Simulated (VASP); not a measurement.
# SrTiO3 (Pm-3m) in VASP: single point with PBEsol

Aim: the single point of SrTiO3 with PBEsol.

Everything below comes from runs of VASP 6.6.1. Logs are shortened: lines on timing, memory, paths and dates and some standing lists are left out, and cuts for length are marked.

## 1. The cell of the first run

The structure is cubic, space group Pm-3m (No. 221). The conventional cell has a = 3.891 Å, b = 3.891 Å, c = 3.891 Å, α = 90.00°, β = 90.00°, γ = 90.00°. Sr (site symmetry m-3m) has 12 O at 2.75 Å and 8 Ti at 3.37 Å within 3.6 Å. Ti (site symmetry m-3m) has 6 O at 1.95 Å within 2.6 Å. O (site symmetry 4/mmm) has 2 Ti at 1.95 Å within 2.6 Å.

## 2. Single point, PBEsol

The input, INCAR:

```
ALGO = Normal
EDIFF = 1E-6
ENCUT = 600
GGA = PS
GGA_COMPAT = False
ISIF = 2
ISMEAR = 0
LASPH = True
LCHARG = False
LREAL = False
LWAVE = False
NBANDS = 28
NELM = 120
PREC = Accurate
SIGMA = 0.02
```

The input, KPOINTS:

```
k-points
0
Gamma
  8 8 8
```

The input, POSCAR:

```
SrTiO3
1.0
    3.8914158706      0.0000000000      0.0000000000
    0.0000000000      3.8914158706      0.0000000000
    0.0000000000      0.0000000000      3.8914158706
Sr Ti O
1 1 3
Direct
    0.0000000000      0.0000000000      0.0000000000
    0.5000000000      0.5000000000      0.5000000000
    0.5000000000      0.5000000000      0.0000000000
    0.0000000000      0.5000000000      0.5000000000
    0.5000000000      0.0000000000      0.5000000000
```

Potentials or basis: VASP PAW PBE potentials, release 64 (Sr_sv, Ti_sv, O).

Run with:

```
$ cat potpaw_PBE.64/Sr_sv/POTCAR potpaw_PBE.64/Ti_sv/POTCAR potpaw_PBE.64/O/POTCAR > POTCAR
$ mpirun -np 1 vasp_std > vasp.out
```

OUTCAR:

```text
EDIFF = 1E-6
   ENCUT = 600
   GGA = PS
   ISIF = 2
   ISMEAR = 0
   LASPH = True
   LREAL = False
   NELM = 120
   PREC = Accurate

 ion  position               nearest neighbor table
   1  0.000  0.000  0.000-   3 2.75   4 2.75   5 2.75   4 2.75   5 2.75   3 2.75   4 2.75   4 2.75
                             3 2.75   5 2.75   5 2.75   3 2.75   2 3.37   2 3.37   2 3.37   2 3.37
   2  0.500  0.500  0.500-   3 1.95   4 1.95   5 1.95   3 1.95   5 1.95   4 1.95   1 3.37   1 3.37
                             1 3.37   1 3.37   1 3.37   1 3.37   1 3.37   1 3.37
   3  0.500  0.500  0.000-   2 1.95   2 1.95   1 2.75   1 2.75   1 2.75   1 2.75
   4  0.000  0.500  0.500-   2 1.95   2 1.95   1 2.75   1 2.75   1 2.75   1 2.75
   5  0.500  0.000  0.500-   2 1.95   2 1.95   1 2.75   1 2.75   1 2.75   1 2.75

  LATTYP: Found a simple cubic cell.
 ALAT       =     3.8914158706

  Lattice vectors:

 A1 = (   3.8914158706,   0.0000000000,   0.0000000000)
 A2 = (   0.0000000000,   3.8914158706,   0.0000000000)
 A3 = (   0.0000000000,   0.0000000000,   3.8914158706)

Analysis of symmetry for initial positions (statically):
=====================================================================
 Subroutine PRICEL returns:
 Original cell was already a primitive cell.

 Routine SETGRP: Setting up the symmetry group for a
 simple cubic supercell.

 Subroutine GETGRP returns: Found 48 space group operations
 (whereof 48 operations were pure point group operations)
 out of a pool of 48 trial point group operations.

The static configuration has the point symmetry O_h .

Analysis of symmetry for dynamics (positions and initial velocities):
=====================================================================
 Subroutine PRICEL returns:
 Original cell was already a primitive cell.

 Routine SETGRP: Setting up the symmetry group for a
 simple cubic supercell.

 Subroutine GETGRP returns: Found 48 space group operations
 (whereof 48 operations were pure point group operations)
 out of a pool of 48 trial point group operations.

The dynamic configuration has the point symmetry O_h .

 Subroutine INISYM returns: Found 48 space group operations
 (whereof 48 operations are pure point group operations),
 and found     1 'primitive' translations

----------------------------------------------------------------------------------------

                                     Primitive cell

  volume of cell :      58.9282

  direct lattice vectors                    reciprocal lattice vectors
     3.891415871  0.000000000  0.000000000     0.256975875  0.000000000  0.000000000
     0.000000000  3.891415871  0.000000000     0.000000000  0.256975875  0.000000000
     0.000000000  0.000000000  3.891415871     0.000000000  0.000000000  0.256975875

  length of vectors
     3.891415871  3.891415871  3.891415871     0.256975875  0.256975875  0.256975875

  position of ions in fractional coordinates (direct lattice)
     0.000000000  0.000000000  0.000000000
     0.500000000  0.500000000  0.500000000
     0.500000000  0.500000000  0.000000000
     0.000000000  0.500000000  0.500000000
     0.500000000  0.000000000  0.500000000

  ion indices of the primitive-cell ions
   primitive index   ion index
                 1           1
                 2           2
                 3           3
                 4           4
                 5           5

----------------------------------------------------------------------------------------

 KPOINTS: k-points

Automatic generation of k-mesh.
 Grid dimensions read from file:
 generate k-points for:    8    8    8

 Generating k-lattice:

  Cartesian coordinates                     Fractional coordinates (reciprocal lattice)
     0.032121984  0.000000000  0.000000000     0.125000000  0.000000000  0.000000000
     0.000000000  0.032121984  0.000000000     0.000000000  0.125000000  0.000000000
     0.000000000  0.000000000  0.032121984     0.000000000  0.000000000  0.125000000

  Length of vectors
     0.032121984  0.032121984  0.032121984

  Shift w.r.t. Gamma in fractional coordinates (k-lattice)
     0.000000000  0.000000000  0.000000000

 Subroutine IBZKPT returns following result:
 ===========================================

 Found     35 irreducible k-points:

 Following reciprocal coordinates:
            Coordinates               Weight
  0.000000  0.000000  0.000000      1.000000
  0.125000  0.000000  0.000000      6.000000
  0.250000  0.000000  0.000000      6.000000
  0.375000  0.000000  0.000000      6.000000
  0.500000  0.000000  0.000000      3.000000
  0.125000  0.125000  0.000000     12.000000
[... 16 lines left out ...]
  0.375000  0.375000  0.125000     24.000000
  0.500000  0.375000  0.125000     24.000000
 [... further k-points ...]
   k-points           NKPTS =     35   k-points in BZ     NKDIM =     35   number of bands    NBANDS=     28
   number of dos      NEDOS =    301   number of ions     NIONS =      5
   total plane-waves  NPLWV =  32768
   dimension x,y,z NGX =    32 NGY =   32 NGZ =   32
   dimension x,y,z NGXF=    64 NGYF=   64 NGZF=   64
   ions per type =               1   1   3
   NGX,Y,Z   is equivalent  to a cutoff of  13.67, 13.67, 13.67 a.u.
   NGXF,Y,Z  is equivalent  to a cutoff of  27.34, 27.34, 27.34 a.u.
 SYSTEM =  unknown system
   PREC   = accura    normal or accurate (medium, high low for compatibility)
   ISTART =      0    job   : 0-new  1-cont  2-samecut
   ICHARG =      2    charge: 1-file 2-atom 10-const
   ISPIN  =      1    spin polarized calculation?
   LNONCOLLINEAR =      F non collinear calculations
   LSORBIT =      F    spin-orbit coupling
   LASPH  =      T    aspherical Exc in radial PAW
   ENCUT  =  600.0 eV  44.10 Ry    6.64 a.u.   7.77  7.77  7.77*2*pi/ulx,y,z
   NELM   =    120;   NELMIN=  2; NELMDL= -5     # of ELM steps
   EDIFF  = 0.1E-05   stopping-criterion for ELM
   LREAL  =      F    real-space projection
   EDIFFG = 0.1E-04   stopping-criterion for IOM
   NSW    =      0    number of steps for IOM
   IBRION =     -1    ionic relax: 0-MD 1-quasi-New 2-CG
   NFREE  =      0    steps in history (QN), initial steepest desc. (CG)
   ISIF   =      2    stress and relaxation
   ISYM   =      2    0-nonsym 1-usesym 2-fastsym
   POTIM  = 0.5000    time-step for ionic-motion
   TEBEG  =    0.0;   TEEND  =   0.0 temperature during run
   PSTRESS=    0.0 pullay stress
   NELECT =      40.0000    total number of electrons
   NUPDOWN=      -1.0000    fix difference up-down
   EMIN   =  10.00;   EMAX   =-10.00  energy-range for DOS
   EFERMI =   0.00;   METHOD = LEGACY
   ISMEAR =     0;   SIGMA  =   0.02  broadening in eV -4-tet -1-fermi 0-gaus
   EFERMI_NEDOS =   21; number of points for ismear=-14 and -15
   IALGO  =     38    algorithm
   IMIX   =      4    mixing-type and parameters
     AMIX     =   0.40;   BMIX     =  1.00
     AMIX_MAG =   1.60;   BMIX_MAG =  1.00
  volume/ion in A,a.u.               =      11.79        79.53
  Fermi-wavevector in a.u.,A,eV,Ry     =   1.438756  2.718855 28.164320  2.070019
  Thomas-Fermi vector in A             =   2.557688
   LORBIT       =      0    0 simple, 1 ext, 2 COOP (PROOUT), +10 PAW based schemes
   GGA     = PS    functional components
   LHFCALC =     F    Hartree Fock is set to
   AEXX    =    0.0000 exact exchange contribution
   IVDW    =     0    specifies the selected vdW correction
   LEPSILON=     F    determine dielectric tensor
   LRPA    =     F    only Hartree local field effects (RPA)
 non-spin polarized calculation
 Gauss-broadening in eV      SIGMA  =   0.02
  energy-cutoff  :      600.00
  volume of cell :       58.93
 maximum number of plane-waves:      1996
 NGX is ok and might be reduce to    32
   NGX = 15   NGY = 15   NGZ = 15

 number of electron      39.9999983 magnetization

 Free energy of the ion-electron system (eV)
  ---------------------------------------------------
  ext. energy  EPLUGINS =         0.00000000
  ---------------------------------------------------
  free energy    TOTEN  =       -42.02157649 eV

  energy without entropy =      -42.02157649  energy(sigma->0) =      -42.02157649

 E-fermi :   4.2880     XC(G=0): -11.5953

 val. band max:        4.1102471870   @ k =   0.5000   0.5000   0.5000
 cond. band min:       5.9305250629   @ k =   0.0000   0.0000   0.0000
 fundamental gap:      1.8202778759
 Fermi energy:         4.2880067211

 k-point     1 :       0.0000    0.0000    0.0000
  band No.  band energies     occupation
      1     -52.0466      2.00000
      2     -28.5027      2.00000
      3     -28.4161      2.00000
      4     -28.4161      2.00000
      5     -28.4161      2.00000
      6     -13.2878      2.00000
[... 20 lines left out ...]
     27       9.3996      0.00000
     28      10.2226      0.00000

 k-point     2 :       0.1250    0.0000    0.0000
  band No.  band energies     occupation
      1     -52.0464      2.00000
      2     -28.5223      2.00000
      3     -28.4157      2.00000
      4     -28.4157      2.00000
      5     -28.4040      2.00000
      6     -13.2945      2.00000
[... 20 lines left out ...]
     27       9.6863      0.00000
     28      10.6026      0.00000

 k-point     3 :       0.2500    0.0000    0.0000
  band No.  band energies     occupation
      1     -52.0458      2.00000
      2     -28.5607      2.00000
      3     -28.4145      2.00000
      4     -28.4145      2.00000
      5     -28.3835      2.00000
      6     -13.3629      2.00000
[... 20 lines left out ...]
     27      10.3759      0.00000
     28      11.6328      0.00000

 k-point     4 :       0.3750    0.0000    0.0000
  band No.  band energies     occupation
      1     -52.0452      2.00000
      2     -28.5940      2.00000
      3     -28.4134      2.00000
      4     -28.4134      2.00000
      5     -28.3677      2.00000
      6     -13.4733      2.00000
[... 578 lines left out ...]
     27      12.2314      0.00000
     28      12.5403      0.00000

 k-point    23 :       0.3750    0.3750    0.1250
  band No.  band energies     occupation
      1     -52.0435      2.00000
      2     -28.5269      2.00000
      3     -28.4791      2.00000
      4     -28.4241      2.00000
      5     -28.4094      2.00000
      6     -12.8666      2.00000
[... 20 lines left out ...]
     27      12.3090      0.00000
     28      12.7638      0.00000

 k-point    24 :       0.5000    0.3750    0.1250
  band No.  band energies     occupation
      1     -52.0433      2.00000
      2     -28.5198      2.00000
      3     -28.4787      2.00000
      4     -28.4266      2.00000
      5     -28.4217      2.00000
      6     -12.7750      2.00000
[... 20 lines left out ...]
     27      12.3616      0.00000
     28      12.8723      0.00000

 [... further k-points ...]

------------------------ aborting loop because EDIFF is reached ----------------------------------------

  FORCE on cell =-STRESS in cart. coord.  units (eV):
  Direction    XX          YY          ZZ          XY          YZ          ZX
  --------------------------------------------------------------------------------------
  -------------------------------------------------------------------------------------
  Total        0.1694140      0.1694140      0.1694140     -0.0000000     -0.0000000      0.0000000
  in kB        4.6061388      4.6061388      4.6061388     -0.0000000     -0.0000000      0.0000000
  external PRESSURE =       4.6061388 kB  Pullay stress =       0.0000000 kB

 VOLUME and BASIS-vectors are now :
 -----------------------------------------------------------------------------
  energy-cutoff  :      600.00
  volume of cell :       58.93
      direct lattice vectors                 reciprocal lattice vectors
     3.891415871  0.000000000  0.000000000     0.256975875  0.000000000  0.000000000
     0.000000000  3.891415871  0.000000000     0.000000000  0.256975875  0.000000000
     0.000000000  0.000000000  3.891415871     0.000000000  0.000000000  0.256975875

 POSITION                                       TOTAL-FORCE (eV/Angst)
 -----------------------------------------------------------------------------------
      0.00000      0.00000      0.00000         0.000000      0.000000      0.000000
      1.94571      1.94571      1.94571         0.000000      0.000000      0.000000
      1.94571      1.94571      0.00000         0.000000      0.000000      0.000000
      0.00000      1.94571      1.94571         0.000000      0.000000      0.000000
      1.94571      0.00000      1.94571         0.000000      0.000000      0.000000
 -----------------------------------------------------------------------------------
    total drift:                                0.000000     -0.000000     -0.000000

  FREE ENERGIE OF THE ION-ELECTRON SYSTEM (eV)
  ---------------------------------------------------
  free  energy   TOTEN  =       -42.0215764867 eV

  energy  without entropy=      -42.0215764867  energy(sigma->0) =      -42.02157649
```

It took 67 s on 1 thread of Intel Xeon 8481C, shared host; peak memory 0.22 GiB.

What came out:

| Quantity | Value |
| --- | --- |
| Free energy | -42.0216 eV |
| Pressure | 0.5 GPa |
| Band gap on the k mesh | 1.82 eV (least direct gap 2.17 eV) |

Caveat: the PAW data sets were made with another functional, which shifts forces and pressure a little.
